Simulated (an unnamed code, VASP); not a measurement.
Two plane-wave programs on Os

```
CELL_PARAMETERS angstrom
-1.57560 1.57560 1.57560
1.57560 -1.57560 1.57560
1.57560 1.57560 -1.57560
ATOMIC_POSITIONS crystal
Os 0.00000 0.00000 0.00000
```

Alike in both runs: task single point; functional r2SCAN; k mesh 16 × 16 × 16; occupations fermi-dirac, width 0.1 eV; no spin polarisation.

|  | VASP | unnamed code |
| --- | --- | --- |
| version | VASP 6.6.1 | unnamed code |
| potentials or method | VASP PAW PBE potentials, release 64 (Os) | plane waves (500 eV) with PAW, scalar-relativistic |
| plane-wave cutoff (eV) | 520 | 500 |
| valence electrons in the cell | 8 | 16 |

```tsv
	VASP	unnamed code	unnamed code less VASP
pressure (GPa)	-23.7	-24.2	-0.44
```

VASP's potentials were made for PBE, not for r2SCAN. The functional is the same, so the differences come from potentials, cutoffs and numerics. VASP's potentials hold 8 valence electrons a cell and the unnamed code's 16, so a difference there can come from the potentials and not from the codes.

Spin-orbit coupling is off throughout.

Run times:

- unnamed code: 6.3 s of wall time on 1 thread of an Intel Xeon Platinum 8259CL (Skylake/Cascade Lake), started by `dft run input.yaml --threads 1 --pin off --max-ram 3584MiB --backend cpu --events-out ev --progress --plain --runs-dir out`.

Each time is that of a single run on a shared host, so it is rough. A time includes anything else that the run computed. The unnamed code was a development build. These times show the scale of the cost.
